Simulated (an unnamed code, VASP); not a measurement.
**Mo in VASP and in the unnamed code**

```
CELL_PARAMETERS angstrom
-1.55546 1.55546 1.55546
1.55546 -1.55546 1.55546
1.55546 1.55546 -1.55546
ATOMIC_POSITIONS crystal
Mo 0.00000 0.00000 0.00000
```

Alike in both runs: functional LDA; k mesh 16 × 16 × 16; occupations gaussian, width 0.1 eV; no spin polarisation.

The unnamed code relaxed the structure, and its values are those at the end. VASP's run is a single point on that final structure, the one shown.

|  | VASP | unnamed code |
| --- | --- | --- |
| version | VASP 6.6.1 | unnamed code |
| potentials or method | VASP PAW LDA potentials, release 64 (Mo_sv), cutoff 520 eV | scalar-relativistic, plane waves, PAW |
| valence electrons in the cell | 14 | 14 |

The unnamed code gave:

- gap on the k mesh at the Fermi level (eV): none
- pressure (GPa): 0.0

Problem. Estimate VASP's values.

Solution. gap on the k mesh at the Fermi level (eV): none; pressure (GPa): 1.2.

LDA's correlation is that of Perdew and Zunger in VASP and of Perdew and Wang (1992) in the unnamed code. A gap of «none» marks a metal or a gap that the smearing closes.

Run times:

- unnamed code: 18 s of wall time on 3 threads of an Intel Xeon at 2.6 GHz (Ice Lake), started by `dft run input.yaml --threads 3 --pin off --max-ram 6144MiB --backend cpu --events-out ev --progress --plain --runs-dir out`.

Each run was timed once on a host shared with other jobs, which can slow it. The unnamed code's time covers its whole relaxation, of 4 steps. The unnamed code was a development build.
